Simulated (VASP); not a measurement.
# Ru2C5 (R-3m) in VASP: single point with PBE

Aim: the single point of Ru2C5 with PBE.

All numbers are computed with VASP 6.6.1; they aren't measurements. Logs are shortened: lines on timing, memory, paths and dates and some standing lists are left out, and cuts for length are marked.

### 1 The cell of the first run

Symmetry: R-3m, No. 166, trigonal system. Conventional cell: a = 4.833 Å, b = 4.833 Å, c = 11.378 Å, α = 90.00°, β = 90.00°, γ = 120.00°. Ru (site symmetry -3m) has 12 C at 2.42 to 2.80 Å within 3.2 Å. Ru (site symmetry -3m) has 8 C at 2.08 to 2.35 Å within 2.7 Å. C (site symmetry 2/m) has 2 C at 1.41 Å within 1.9 Å. Within 1.9 Å of C (site symmetry 3m) lie 3 C at 1.41 Å.

The cell was generated, and may not be a known phase.

### 2 Single point, PBE

INCAR reads:

```
SYSTEM = Ru2C5
PREC = Accurate ; ENCUT = 600
EDIFF = 1E-6 ; ISMEAR = 0
SIGMA = 0.2 ; LREAL = .FALSE.
LASPH = .TRUE. ; NELM = 120
ALGO = Normal ; ISIF = 2
LWAVE = .FALSE. ; LCHARG = .FALSE.
GGA = PE ; NBANDS = 33
GGA_COMPAT = .FALSE.
```

KPOINTS reads:

```
Automatic mesh
0
G
  4 4 4
  0 0 0
```

POSCAR reads:

```
Ru2C5
1.0
    2.4166195990      1.3952359760      3.7927428905
   -2.4166195990      1.3952359760      3.7927428905
    0.0000000000     -2.7904719520      3.7927428905
Ru C
2 5
Direct
    0.0000000000      0.0000000000      0.0000000000
    0.5000000000      0.5000000000      0.5000000000
    0.5000000000      0.5000000000      0.0000000000
    0.0000000000      0.5000000000      0.5000000000
    0.5000000000      0.0000000000      0.5000000000
    0.6824552780      0.6824552780      0.6824552780
    0.3175447220      0.3175447220      0.3175447220
```

Potentials or basis: VASP PAW PBE potentials, release 64 (Ru_pv, C).

Launch:

```console
$ cat potpaw_PBE.64/Ru_pv/POTCAR potpaw_PBE.64/C/POTCAR > POTCAR
$ mpirun -np 1 vasp_std > vasp.out
```

OUTCAR:

```text
SYSTEM = Ru2C5
   PREC = Accurate
   ENCUT = 600
   EDIFF = 1E-6
   ISMEAR = 0
   LREAL = .FALSE.
   LASPH = .TRUE.
   NELM = 120
   ISIF = 2
   GGA = PE

 ion  position               nearest neighbor table
   1  0.000  0.000  0.000-   4 2.42   5 2.42   4 2.42   5 2.42   3 2.42   3 2.42
   2  0.500  0.500  0.500-   6 2.08   7 2.08   3 2.35   3 2.35   5 2.35   4 2.35   5 2.35   4 2.35

   3  0.500  0.500  0.000-   6 1.41   7 1.41   2 2.35   2 2.35   1 2.42   1 2.42
   4  0.000  0.500  0.500-   6 1.41   7 1.41   2 2.35   2 2.35   1 2.42   1 2.42
   5  0.500  0.000  0.500-   6 1.41   7 1.41   2 2.35   2 2.35   1 2.42   1 2.42
   6  0.682  0.682  0.682-   3 1.41   4 1.41   5 1.41   2 2.08
   7  0.318  0.318  0.318-   3 1.41   4 1.41   5 1.41   2 2.08

  LATTYP: Found a trigonal (rhomboedric) cell.
 ALAT       =     4.7086762841
 COS(alpha) =     0.4731961820

  Lattice vectors:

 A1 = (   2.4166195990,   1.3952359760,   3.7927428905)
 A2 = (  -2.4166195990,   1.3952359760,   3.7927428905)
 A3 = (   0.0000000000,  -2.7904719520,   3.7927428905)

Analysis of symmetry for initial positions (statically):
=====================================================================
 Subroutine PRICEL returns:
 Original cell was already a primitive cell.

 Routine SETGRP: Setting up the symmetry group for a
 trigonal (rhombohedral) supercell.

 Subroutine GETGRP returns: Found 12 space group operations
 (whereof 12 operations were pure point group operations)
 out of a pool of 12 trial point group operations.

The static configuration has the point symmetry D_3d.

Analysis of symmetry for dynamics (positions and initial velocities):
=====================================================================
 Subroutine PRICEL returns:
 Original cell was already a primitive cell.

 Routine SETGRP: Setting up the symmetry group for a
 trigonal (rhombohedral) supercell.

 Subroutine GETGRP returns: Found 12 space group operations
 (whereof 12 operations were pure point group operations)
 out of a pool of 12 trial point group operations.

The dynamic configuration has the point symmetry D_3d.

 Subroutine INISYM returns: Found 12 space group operations
 (whereof 12 operations are pure point group operations),
 and found     1 'primitive' translations

----------------------------------------------------------------------------------------

                                     Primitive cell

  volume of cell :      76.7292

  direct lattice vectors                    reciprocal lattice vectors
     2.416619599  1.395235976  3.792742891     0.206900581  0.119454106  0.087887142
    -2.416619599  1.395235976  3.792742891    -0.206900581  0.119454106  0.087887142
     0.000000000 -2.790471952  3.792742891     0.000000000 -0.238908213  0.087887142

  length of vectors
     4.708676284  4.708676284  4.708676284     0.254560963  0.254560963  0.254560963

  position of ions in fractional coordinates (direct lattice)
     0.000000000  0.000000000  0.000000000
     0.500000000  0.500000000  0.500000000
     0.500000000  0.500000000  0.000000000
     1.000000000  0.500000000  0.500000000
     0.500000000  1.000000000  0.500000000
     0.682455278  0.682455278  0.682455278
     0.317544722  0.317544722  0.317544722

  ion indices of the primitive-cell ions
   primitive index   ion index
                 1           1
                 2           2
                 3           3
                 4           4
                 5           5
                 6           6
                 7           7

----------------------------------------------------------------------------------------

 KPOINTS: Automatic mesh

Automatic generation of k-mesh.
 Grid dimensions read from file:
 generate k-points for:    4    4    4

 Generating k-lattice:

  Cartesian coordinates                     Fractional coordinates (reciprocal lattice)
     0.051725145  0.029863527  0.021971786     0.250000000 -0.000000000  0.000000000
    -0.051725145  0.029863527  0.021971786    -0.000000000  0.250000000  0.000000000
     0.000000000 -0.059727053  0.021971786     0.000000000  0.000000000  0.250000000

  Length of vectors
     0.063640241  0.063640241  0.063640241

  Shift w.r.t. Gamma in fractional coordinates (k-lattice)
     0.000000000  0.000000000  0.000000000

 Subroutine IBZKPT returns following result:
 ===========================================

 Found     13 irreducible k-points:

 Following reciprocal coordinates:
            Coordinates               Weight
  0.000000  0.000000  0.000000      1.000000
  0.250000 -0.000000  0.000000      6.000000
  0.500000 -0.000000  0.000000      3.000000
  0.250000  0.250000  0.000000      6.000000
  0.500000  0.250000  0.000000     12.000000
 -0.250000  0.250000  0.000000      6.000000
  0.500000  0.500000  0.000000      3.000000
  0.250000  0.250000  0.250000      2.000000
  0.500000  0.250000  0.250000      6.000000
 -0.250000  0.250000  0.250000      6.000000
  0.500000  0.500000  0.250000      6.000000
 -0.250000  0.500000  0.250000      6.000000
  0.500000  0.500000  0.500000      1.000000
   k-points           NKPTS =     13   k-points in BZ     NKDIM =     13   number of bands    NBANDS=     33
   number of dos      NEDOS =    301   number of ions     NIONS =      7
   total plane-waves  NPLWV =  64000
   dimension x,y,z NGX =    40 NGY =   40 NGZ =   40
   dimension x,y,z NGXF=    80 NGYF=   80 NGZF=   80
   ions per type =               2   5
   NGX,Y,Z   is equivalent  to a cutoff of  14.12, 14.12, 14.12 a.u.
   NGXF,Y,Z  is equivalent  to a cutoff of  28.25, 28.25, 28.25 a.u.
 SYSTEM =  Ru2C5
   PREC   = accura    normal or accurate (medium, high low for compatibility)
   ISTART =      0    job   : 0-new  1-cont  2-samecut
   ICHARG =      2    charge: 1-file 2-atom 10-const
   ISPIN  =      1    spin polarized calculation?
   LNONCOLLINEAR =      F non collinear calculations
   LSORBIT =      F    spin-orbit coupling
   LASPH  =      T    aspherical Exc in radial PAW
   ENCUT  =  600.0 eV  44.10 Ry    6.64 a.u.   9.40  9.40  9.40*2*pi/ulx,y,z
   NELM   =    120;   NELMIN=  2; NELMDL= -5     # of ELM steps
   EDIFF  = 0.1E-05   stopping-criterion for ELM
   LREAL  =      F    real-space projection
   EDIFFG = 0.1E-04   stopping-criterion for IOM
   NSW    =      0    number of steps for IOM
   IBRION =     -1    ionic relax: 0-MD 1-quasi-New 2-CG
   NFREE  =      0    steps in history (QN), initial steepest desc. (CG)
   ISIF   =      2    stress and relaxation
   ISYM   =      2    0-nonsym 1-usesym 2-fastsym
   POTIM  = 0.5000    time-step for ionic-motion
   TEBEG  =    0.0;   TEEND  =   0.0 temperature during run
   PSTRESS=    0.0 pullay stress
   NELECT =      48.0000    total number of electrons
   NUPDOWN=      -1.0000    fix difference up-down
   EMIN   =  10.00;   EMAX   =-10.00  energy-range for DOS
   EFERMI =   0.00;   METHOD = LEGACY
   ISMEAR =     0;   SIGMA  =   0.20  broadening in eV -4-tet -1-fermi 0-gaus
   EFERMI_NEDOS =   21; number of points for ismear=-14 and -15
   IALGO  =     38    algorithm
   IMIX   =      4    mixing-type and parameters
     AMIX     =   0.40;   BMIX     =  1.00
     AMIX_MAG =   1.60;   BMIX_MAG =  1.00
  volume/ion in A,a.u.               =      10.96        73.97
  Fermi-wavevector in a.u.,A,eV,Ry     =   1.400130  2.645862 26.672373  1.960364
  Thomas-Fermi vector in A             =   2.523121
   LORBIT       =      0    0 simple, 1 ext, 2 COOP (PROOUT), +10 PAW based schemes
   GGA     = PE    functional components
   LHFCALC =     F    Hartree Fock is set to
   AEXX    =    0.0000 exact exchange contribution
   IVDW    =     0    specifies the selected vdW correction
   LEPSILON=     F    determine dielectric tensor
   LRPA    =     F    only Hartree local field effects (RPA)
 non-spin polarized calculation
 Gauss-broadening in eV      SIGMA  =   0.20
  energy-cutoff  :      600.00
  volume of cell :       76.73
 maximum number of plane-waves:      2601
 NGX is ok and might be reduce to    40

 number of electron      48.0000006 magnetization

 Free energy of the ion-electron system (eV)
  ---------------------------------------------------
  ext. energy  EPLUGINS =         0.00000000
  ---------------------------------------------------
  free energy    TOTEN  =       -53.20314373 eV

  energy without entropy =      -53.07145165  energy(sigma->0) =      -53.13729769

 E-fermi :   7.0276     XC(G=0): -11.5363

 val. band max:        6.9925848174   @ k =   0.5000   0.5000   0.2500
 cond. band min:       7.0830377317   @ k =   0.5000   0.2500   0.0000
 fundamental gap:      0.0904529143
 Fermi energy:         7.0276199741

 k-point     1 :       0.0000    0.0000    0.0000
  band No.  band energies     occupation
      1     -35.8941      2.00000
      2     -35.3771      2.00000
      3     -35.3771      2.00000
      4     -35.2617      2.00000
      5     -35.2617      2.00000
      6     -34.8693      2.00000
[... 25 lines left out ...]
     32      12.9559      0.00000
     33      15.5857      0.00000

 k-point     2 :       0.2500   -0.0000    0.0000
  band No.  band energies     occupation
      1     -35.8943      2.00000
      2     -35.3751      2.00000
      3     -35.3748      2.00000
      4     -35.2647      2.00000
      5     -35.2642      2.00000
      6     -34.8696      2.00000
[... 25 lines left out ...]
     32      13.8879      0.00000
     33      14.8456      0.00000
[... 358 lines left out ...]
     32      12.7234      0.00000
     33      13.0324      0.00000

 k-point    13 :       0.5000    0.5000    0.5000
  band No.  band energies     occupation
      1     -35.8960      2.00000
      2     -35.3727      2.00000
      3     -35.3727      2.00000
      4     -35.2666      2.00000
      5     -35.2666      2.00000
      6     -34.8705      2.00000
[... 25 lines left out ...]
     32      14.2288      0.00000
     33      14.2289      0.00000

------------------------ aborting loop because EDIFF is reached ----------------------------------------

  FORCE on cell =-STRESS in cart. coord.  units (eV):
  Direction    XX          YY          ZZ          XY          YZ          ZX
  --------------------------------------------------------------------------------------
  -------------------------------------------------------------------------------------
  Total       -0.0808909     -0.0808909      0.2337783      0.0000000     -0.0000000      0.0000000
  in kB       -1.6890786     -1.6890786      4.8815098      0.0000000     -0.0000000      0.0000000
  external PRESSURE =       0.5011175 kB  Pullay stress =       0.0000000 kB

 VOLUME and BASIS-vectors are now :
 -----------------------------------------------------------------------------
  energy-cutoff  :      600.00
  volume of cell :       76.73
      direct lattice vectors                 reciprocal lattice vectors
     2.416619599  1.395235976  3.792742891     0.206900581  0.119454106  0.087887142
    -2.416619599  1.395235976  3.792742891    -0.206900581  0.119454106  0.087887142
     0.000000000 -2.790471952  3.792742891     0.000000000 -0.238908213  0.087887142

 POSITION                                       TOTAL-FORCE (eV/Angst)
 -----------------------------------------------------------------------------------
      0.00000      0.00000      0.00000        -0.000000      0.000000     -0.000000
      0.00000      0.00000      5.68911         0.000000     -0.000000     -0.000000
      0.00000      1.39524      3.79274        -0.000000      0.000000     -0.000000
     -1.20831     -0.69762      3.79274        -0.000000      0.000000     -0.000000
      1.20831     -0.69762      3.79274        -0.000000      0.000000     -0.000000
      0.00000      0.00000      7.76513        -0.000000      0.000000      0.004634
      0.00000      0.00000      3.61310        -0.000000     -0.000000     -0.004634
 -----------------------------------------------------------------------------------
    total drift:                               -0.000000      0.000000     -0.000000

  FREE ENERGIE OF THE ION-ELECTRON SYSTEM (eV)
  ---------------------------------------------------
  free  energy   TOTEN  =       -53.2031437327 eV

  energy  without entropy=      -53.0714516547  energy(sigma->0) =      -53.13729769
```

Run time: 60 s. Hardware: 1 thread of Intel Xeon 8481C, shared host; peak memory 0.25 GiB.

What came out:

```yaml
Free_energy: -53.2031 eV
Pressure: 0.1 GPa
Largest_force: 0.005 eV/Å
Band_gap_on_the_k_mesh: zero (bands 24 and 25 overlap by 0.52 eV)
```

Forces in eV/Å, atoms in the order of the input:
```
Ru   0.000  0.000  0.000
Ru   0.000  0.000  0.000
C    0.000  0.000  0.000
C    0.000  0.000  0.000
C    0.000  0.000  0.000
C    0.000  0.000  0.005
C    0.000  0.000 -0.005
```

Stress tensor (GPa, compression positive):
```
-0.17  0.00  0.00
 0.00 -0.17  0.00
 0.00  0.00  0.49
```

Levels at points of the mesh, in eV from the Fermi level:
```
           k point  band 20  band 21  band 22  band 23  band 24  band 25  band 26  band 27  band 28  band 29
(0.00, 0.00, 0.00)    -0.95    -0.95    -0.90    -0.90    -0.57    -0.27    -0.27     0.12     0.12     1.77
(0.50, 0.00, 0.00)    -1.35    -0.82    -0.72    -0.44    -0.09    -0.06     0.11     0.23     3.93     3.98
(0.50, 0.50, 0.00)    -1.43    -1.39    -0.69    -0.34     0.10     0.52     1.17     2.10     3.90     4.02
(0.50, 0.50, 0.50)    -1.07    -1.07    -0.57    -0.50    -0.50     0.08     0.08     1.25     1.84     3.82
```

Caveat: the k points lie up to 0.40 Å⁻¹ apart, too coarse for converged energies and pressures of a metal.

The gap in the log of VASP goes by the Fermi energy; the results here count the filled bands.